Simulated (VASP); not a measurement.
# B7As8 (a cell with a defect) in VASP: further runs

The runs below take B7As8 (a cell with a defect) through single point, with LDA.

Everything below comes from runs of VASP 6.6.1. Logs are shortened: lines on timing, memory, paths and dates and some standing lists are left out, and cuts for length are marked.

### Step 1. The cell of the first run

The cell holds a defect, 15 atoms: a = 6.692 Å, b = 6.692 Å, c = 6.692 Å, α = 60.00°, β = 60.00°, γ = 60.00°.

### Step 2. Single point, LDA

File INCAR:

```
SYSTEM = B7As8
  PREC = Accurate
  ENCUT = 520
  EDIFF = 1E-7
  ISMEAR = 0
  SIGMA = 0.1
  LREAL = Auto
  LASPH = .TRUE.
  NELM = 80
  ALGO = Normal
  ISIF = 2
  LWAVE = .FALSE.
  LCHARG = .FALSE.
  GGA = CA
  NBANDS = 44
```

File KPOINTS:

```
Automatic mesh
0
G
  3 3 3
  0 0 0
```

File POSCAR:

```
B7As8
1.0
    0.0000000000      4.7318640000      4.7318640000
    4.7318640000      0.0000000000      4.7318640000
    4.7318640000      4.7318640000      0.0000000000
B As
7 8
Direct
    0.0014965561     -0.0010098557      0.0004390447
    0.0019036895     -0.0016133177      0.5006390716
    0.0015873237      0.4985637795      0.0004955764
    0.5016675247     -0.0014168835      0.0003004102
    0.5018075329     -0.0010615267      0.5000285300
    0.5013839155      0.4988882817      0.0001537449
    0.5017841806      0.4984104573      0.5001495182
    0.1268936512      0.1234782952      0.1255671127
    0.1260376461      0.1261802960      0.6246728562
    0.1253754334      0.6233238107      0.1275508975
    0.1260383857      0.6222591140      0.6247946898
    0.6264811288      0.1238005784      0.1249779157
    0.6269082332      0.1233079607      0.6255546440
    0.6265780251      0.6237740561      0.1250957339
    0.6281265691      0.6233094400      0.6242262035
```

Potentials or basis: VASP PAW LDA potentials, release 64 (B, As).

The run is started by

```bash
cat potpaw_LDA.64/B/POTCAR potpaw_LDA.64/As/POTCAR > POTCAR
mpirun -np 1 vasp_std > vasp.out
```

OUTCAR:

```text
SYSTEM = B7As8
   PREC = Accurate
   ENCUT = 520
   EDIFF = 1E-7
   ISMEAR = 0
   LREAL = Auto
   LASPH = .TRUE.
   NELM = 80
   ISIF = 2
   GGA = CA

 ion  position               nearest neighbor table
   1  0.001  0.999  0.000-   8 2.05  12 2.05  10 2.05   9 2.05
   2  0.002  0.998  0.501-  13 2.05   8 2.05   9 2.05  11 2.06
   3  0.002  0.499  0.000-  14 2.05   8 2.05  10 2.05  11 2.05
   4  0.502  0.999  0.000-  12 2.05  13 2.05   8 2.05  14 2.05
   5  0.502  0.999  0.500-  13 2.05  12 2.05  15 2.05   9 2.05
   6  0.501  0.499  0.000-  14 2.05  12 2.05  15 2.05  10 2.05
   7  0.502  0.498  0.500-  14 2.05  13 2.05  15 2.05  11 2.05
   8  0.127  0.123  0.126-   4 2.05   1 2.05   2 2.05   3 2.05
   9  0.126  0.126  0.625-   1 2.05   5 2.05   2 2.05
  10  0.125  0.623  0.128-   3 2.05   1 2.05   6 2.05
  11  0.126  0.622  0.625-   3 2.05   7 2.05   2 2.06
  12  0.626  0.124  0.125-   4 2.05   1 2.05   5 2.05   6 2.05
  13  0.627  0.123  0.626-   4 2.05   2 2.05   5 2.05   7 2.05
  14  0.627  0.624  0.125-   4 2.05   3 2.05   6 2.05   7 2.05
  15  0.628  0.623  0.624-   7 2.05   5 2.05   6 2.05

  LATTYP: Found a face centered cubic cell.
 ALAT       =     9.4637280000

  Lattice vectors:

 A1 = (   0.0000000000,   4.7318640000,   4.7318640000)
 A2 = (   4.7318640000,   0.0000000000,   4.7318640000)
 A3 = (   4.7318640000,   4.7318640000,   0.0000000000)

Analysis of symmetry for initial positions (statically):
=====================================================================
 Subroutine PRICEL returns:
 Original cell was already a primitive cell.

 Routine SETGRP: Setting up the symmetry group for a
 face centered cubic supercell.

 Subroutine GETGRP returns: Found  1 space group operations
 (whereof  1 operations were pure point group operations)
 out of a pool of 48 trial point group operations.

The static configuration has the point symmetry C_1 .

Analysis of symmetry for dynamics (positions and initial velocities):
=====================================================================
 Subroutine PRICEL returns:
 Original cell was already a primitive cell.

 Routine SETGRP: Setting up the symmetry group for a
 face centered cubic supercell.

 Subroutine GETGRP returns: Found  1 space group operations
 (whereof  1 operations were pure point group operations)
 out of a pool of 48 trial point group operations.

The dynamic configuration has the point symmetry C_1 .

 Subroutine INISYM returns: Found  1 space group operations
 (whereof  1 operations are pure point group operations),
 and found     1 'primitive' translations

----------------------------------------------------------------------------------------

                                     Primitive cell

  volume of cell :     211.8980

  direct lattice vectors                    reciprocal lattice vectors
     0.000000000  4.731864000  4.731864000    -0.105666604  0.105666604  0.105666604
     4.731864000  0.000000000  4.731864000     0.105666604 -0.105666604  0.105666604
     4.731864000  4.731864000  0.000000000     0.105666604  0.105666604 -0.105666604

  length of vectors
     6.691866244  6.691866244  6.691866244     0.183019927  0.183019927  0.183019927

  position of ions in fractional coordinates (direct lattice)
     0.001496556  0.998990144  0.000439045
     0.001903689  0.998386682  0.500639072
     0.001587324  0.498563780  0.000495576
     0.501667525  0.998583117  0.000300410
     0.501807533  0.998938473  0.500028530
     0.501383915  0.498888282  0.000153745
     0.501784181  0.498410457  0.500149518
     0.126893651  0.123478295  0.125567113
     0.126037646  0.126180296  0.624672856
     0.125375433  0.623323811  0.127550898
     0.126038386  0.622259114  0.624794690
     0.626481129  0.123800578  0.124977916
     0.626908233  0.123307961  0.625554644
[... 31 lines left out ...]
  Cartesian coordinates                     Fractional coordinates (reciprocal lattice)
    -0.035222201  0.035222201  0.035222201     0.333333333  0.000000000  0.000000000
     0.035222201 -0.035222201  0.035222201     0.000000000  0.333333333  0.000000000
     0.035222201  0.035222201 -0.035222201     0.000000000  0.000000000  0.333333333

  Length of vectors
     0.061006642  0.061006642  0.061006642

  Shift w.r.t. Gamma in fractional coordinates (k-lattice)
     0.000000000  0.000000000  0.000000000

 Subroutine IBZKPT returns following result:
 ===========================================

 Found     14 irreducible k-points:

 Following reciprocal coordinates:
            Coordinates               Weight
  0.000000  0.000000  0.000000      1.000000
  0.333333  0.000000  0.000000      2.000000
  0.000000  0.333333  0.000000      2.000000
  0.000000  0.000000  0.333333      2.000000
  0.333333  0.333333  0.333333      2.000000
  0.333333  0.333333  0.000000      2.000000
  0.000000  0.333333  0.333333      2.000000
  0.333333  0.000000  0.333333      2.000000
 -0.333333  0.333333  0.000000      2.000000
  0.000000 -0.333333  0.333333      2.000000
  0.333333  0.000000 -0.333333      2.000000
  0.333333  0.333333 -0.333333      2.000000
 -0.333333  0.333333 -0.333333      2.000000
  0.333333 -0.333333 -0.333333      2.000000
   k-points           NKPTS =     14   k-points in BZ     NKDIM =     14   number of bands    NBANDS=     44
   number of dos      NEDOS =    301   number of ions     NIONS =     15
   total plane-waves  NPLWV = 125000
   dimension x,y,z NGX =    50 NGY =   50 NGZ =   50
   dimension x,y,z NGXF=   100 NGYF=  100 NGZF=  100
   ions per type =               7   8
   NGX,Y,Z   is equivalent  to a cutoff of  12.42, 12.42, 12.42 a.u.
   NGXF,Y,Z  is equivalent  to a cutoff of  24.84, 24.84, 24.84 a.u.
 SYSTEM =  B7As8
   PREC   = accura    normal or accurate (medium, high low for compatibility)
   ISTART =      0    job   : 0-new  1-cont  2-samecut
   ICHARG =      2    charge: 1-file 2-atom 10-const
   ISPIN  =      1    spin polarized calculation?
   LNONCOLLINEAR =      F non collinear calculations
   LSORBIT =      F    spin-orbit coupling
   LASPH  =      T    aspherical Exc in radial PAW
   ENCUT  =  520.0 eV  38.22 Ry    6.18 a.u.  12.44 12.44 12.44*2*pi/ulx,y,z
   NELM   =     80;   NELMIN=  2; NELMDL= -5     # of ELM steps
   EDIFF  = 0.1E-06   stopping-criterion for ELM
   LREAL  =      T    real-space projection
   EDIFFG = 0.1E-05   stopping-criterion for IOM
   NSW    =      0    number of steps for IOM
   IBRION =     -1    ionic relax: 0-MD 1-quasi-New 2-CG
   NFREE  =      0    steps in history (QN), initial steepest desc. (CG)
   ISIF   =      2    stress and relaxation
   ISYM   =      2    0-nonsym 1-usesym 2-fastsym
   POTIM  = 0.5000    time-step for ionic-motion
   TEBEG  =    0.0;   TEEND  =   0.0 temperature during run
   PSTRESS=    0.0 pullay stress
   NELECT =      61.0000    total number of electrons
   NUPDOWN=      -1.0000    fix difference up-down
   EMIN   =  10.00;   EMAX   =-10.00  energy-range for DOS
   EFERMI =   0.00;   METHOD = LEGACY
   ISMEAR =     0;   SIGMA  =   0.10  broadening in eV -4-tet -1-fermi 0-gaus
   EFERMI_NEDOS =   21; number of points for ismear=-14 and -15
   IALGO  =     38    algorithm
   IMIX   =      4    mixing-type and parameters
     AMIX     =   0.40;   BMIX     =  1.00
     AMIX_MAG =   1.60;   BMIX_MAG =  1.00
  volume/ion in A,a.u.               =      14.13        95.33
  Fermi-wavevector in a.u.,A,eV,Ry     =   1.080959  2.042716 15.898029  1.168472
  Thomas-Fermi vector in A             =   2.216963
   LORBIT       =      0    0 simple, 1 ext, 2 COOP (PROOUT), +10 PAW based schemes
   GGA     = CA    functional components
   LHFCALC =     F    Hartree Fock is set to
   AEXX    =    0.0000 exact exchange contribution
   IVDW    =     0    specifies the selected vdW correction
   LEPSILON=     F    determine dielectric tensor
   LRPA    =     F    only Hartree local field effects (RPA)
 non-spin polarized calculation
 Gauss-broadening in eV      SIGMA  =   0.10
  energy-cutoff  :      520.00
  volume of cell :      211.90
 maximum number of plane-waves:      5769
 NGX is ok and might be reduce to    50

 number of electron      61.0000001 magnetization

 Free energy of the ion-electron system (eV)
  ---------------------------------------------------
  ext. energy  EPLUGINS =         0.00000000
  ---------------------------------------------------
  free energy    TOTEN  =       -94.26818821 eV

  energy without entropy =      -94.25022486  energy(sigma->0) =      -94.25920653

 E-fermi :   6.2987     XC(G=0): -10.7409

 val. band max:        5.5200488809   @ k =  -0.3333   0.3333   0.0000
 cond. band min:       6.3476618060   @ k =   0.3333   0.3333   0.0000
 fundamental gap:      0.8276129251
 Fermi energy:         6.2986581958

 k-point     1 :       0.0000    0.0000    0.0000
  band No.  band energies     occupation
      1      -9.3599      2.00000
      2      -6.5086      2.00000
      3      -6.5077      2.00000
      4      -6.5059      2.00000
      5      -6.1082      2.00000
      6      -5.0454      2.00000
[... 619 lines left out ...]
     41      11.1986      0.00000
     42      11.3463      0.00000
 [bands above 42 left out]

------------------------ aborting loop because EDIFF is reached ----------------------------------------

  FORCE on cell =-STRESS in cart. coord.  units (eV):
  Direction    XX          YY          ZZ          XY          YZ          ZX
  --------------------------------------------------------------------------------------
  -------------------------------------------------------------------------------------
  Total       -1.2834897     -1.1454293     -1.2728553      0.0047086      0.0345799     -0.0187762
  in kB       -9.7045684     -8.6606827     -9.6241603      0.0356024      0.2614616     -0.1419686
  external PRESSURE =      -9.3298038 kB  Pullay stress =       0.0000000 kB

 VOLUME and BASIS-vectors are now :
 -----------------------------------------------------------------------------
  energy-cutoff  :      520.00
  volume of cell :      211.90
      direct lattice vectors                 reciprocal lattice vectors
     0.000000000  4.731864000  4.731864000    -0.105666604  0.105666604  0.105666604
     4.731864000  0.000000000  4.731864000     0.105666604 -0.105666604  0.105666604
     4.731864000  4.731864000  0.000000000     0.105666604  0.105666604 -0.105666604

 POSITION                                       TOTAL-FORCE (eV/Angst)
 -----------------------------------------------------------------------------------
      4.72916      0.00916      4.73417        -0.008437     -0.001634      0.000156
      7.09319      2.37796      4.73324        -0.008200      0.004363     -0.000884
      2.36148      0.00986      2.36665        -0.006306      0.000490     -0.003207
      4.72658      2.37524      7.09898        -0.002281      0.001836     -0.002478
      7.09291      4.74055      7.10133        -0.002459     -0.002467     -0.009155
      2.36140      2.37321      4.73315        -0.005167     -0.004666     -0.002927
      4.72505      4.74101      4.73279        -0.004521     -0.005734     -0.009984
      1.17845      1.19461      1.18473         0.000592     -0.006092      0.001027
      3.55294      3.55226      1.19346         0.020139     -0.020900      0.014554
      3.55304      1.19681      3.54274         0.018170      0.028231     -0.016628
      5.90089      3.55284      3.54084        -0.013676     -0.027817     -0.010193
      1.17719      3.55580      3.55023         0.012024      0.005368      0.003354
      3.54352      5.92648      3.54992         0.005373     -0.010520      0.003776
      3.54355      3.55682      5.91650         0.006684     -0.003057     -0.001300
      5.90317      5.92596      5.92162        -0.011933      0.042600      0.033889
 -----------------------------------------------------------------------------------
    total drift:                                0.011943     -0.007014     -0.000013

  FREE ENERGIE OF THE ION-ELECTRON SYSTEM (eV)
  ---------------------------------------------------
  free  energy   TOTEN  =       -94.2681882086 eV

  energy  without entropy=      -94.2502248565  energy(sigma->0) =      -94.25920653
```

Wall time 2.2 min (1 thread of Intel Xeon 6975P-C (Granite Rapids), shared host); peak memory 0.3 GiB.

What came out:

- Free energy: -94.2682 eV
- Pressure: -0.9 GPa
- Largest force: 0.056 eV/Å
- Band gap on the k mesh: zero (an odd number of electrons rules out a gap without spin polarisation)

Forces on the atoms (eV/Å):
```
B   -0.008 -0.002  0.000
B   -0.008  0.004 -0.001
B   -0.006  0.000 -0.003
B   -0.002  0.002 -0.002
B   -0.002 -0.002 -0.009
B   -0.005 -0.005 -0.003
B   -0.005 -0.006 -0.010
As   0.001 -0.006  0.001
As   0.020 -0.021  0.015
As   0.018  0.028 -0.017
As  -0.014 -0.028 -0.010
As   0.012  0.005  0.003
As   0.005 -0.011  0.004
As   0.007 -0.003 -0.001
As  -0.012  0.043  0.034
```

Levels at points of the mesh, in eV from the Fermi level:
```tsv
k point	band 28	band 29	band 30	band 31	band 32	band 33
(0.00, 0.00, 0.00)	-1.11	-1.10	0.89	0.89	0.90	1.30
```

Caveat: the k points lie up to 0.38 Å⁻¹ apart, too coarse for converged energies and pressures of a metal; an odd number of electrons without spin polarisation forces a metal; a magnetic or distorted state may lie lower.

### Step 3. Single point, LDA

INCAR is that of step 2.

File KPOINTS:

```
regular mesh
0
G
  3 3 3
  0 0 0
```

File POSCAR:

```
B7As8
1.0
    0.0000000000      4.7318640000      4.7318640000
    4.7318640000      0.0000000000      4.7318640000
    4.7318640000      4.7318640000      0.0000000000
B As
7 8
Direct
    0.0019164752     -0.0012290083     -0.0002923795
    0.0018470522     -0.0011813526      0.4997502041
    0.0018571962      0.4986874094      0.4997947955
    0.5019722672     -0.0011647630     -0.0003477488
    0.5019105579     -0.0012623989      0.4997181872
    0.5019848415      0.4986941721     -0.0003495451
    0.5019104522      0.4987472167      0.4997193495
    0.1262633499      0.1258315962      0.1240496346
    0.1271232647      0.1236595135      0.6246673615
    0.1262766639      0.6230157925      0.1240976072
    0.1261548303      0.6231338221      0.6267681193
    0.6268909039      0.1236579285      0.1249373397
    0.6268195789      0.1237155168      0.6246170642
    0.6289330167      0.6231300181      0.1239618256
    0.6268281379      0.6239567536      0.6246241439
```

Potentials or basis: VASP PAW LDA potentials, release 64 (B, As).

The run is started by

```bash
cat potpaw_LDA.64/B/POTCAR potpaw_LDA.64/As/POTCAR > POTCAR
mpirun -np 1 vasp_std > vasp.out
```

It took 1.8 min on 1 thread of Intel Xeon 6975P-C (Granite Rapids), shared host; peak memory 0.31 GiB.

It converged, with:

| Item | Value |
| --- | --- |
| Free energy | -94.2682 eV |
| Pressure | -0.9 GPa |
| Largest force | 0.049 eV/Å |
| Band gap on the k mesh | zero (an odd number of electrons rules out a gap without spin polarisation) |

Forces on the atoms (eV/Å):
```
B   -0.001  0.005  0.000
B   -0.003  0.001  0.001
B   -0.001  0.001  0.004
B   -0.002  0.000 -0.003
B    0.000  0.001  0.001
B    0.003  0.001  0.000
B   -0.001 -0.003  0.001
As   0.028 -0.030  0.026
As   0.000  0.002  0.002
As  -0.027 -0.030 -0.027
As   0.026  0.027 -0.028
As   0.002  0.000 -0.002
As  -0.002 -0.001 -0.002
As  -0.024  0.027  0.028
As   0.000  0.000  0.000
```

Levels at points of the mesh, in eV from the Fermi level:
| k point | band 28 | band 29 | band 30 | band 31 | band 32 | band 33 |
| --- | --- | --- | --- | --- | --- | --- |
| (0.00, 0.00, 0.00) | -1.11 | -1.11 | 0.89 | 0.89 | 0.89 | 1.30 |

Caveat: the k points lie up to 0.38 Å⁻¹ apart, too coarse for converged energies and pressures of a metal; an odd number of electrons without spin polarisation forces a metal; a magnetic or distorted state may lie lower.

The gap in the log of VASP goes by the Fermi energy; the results here count the filled bands.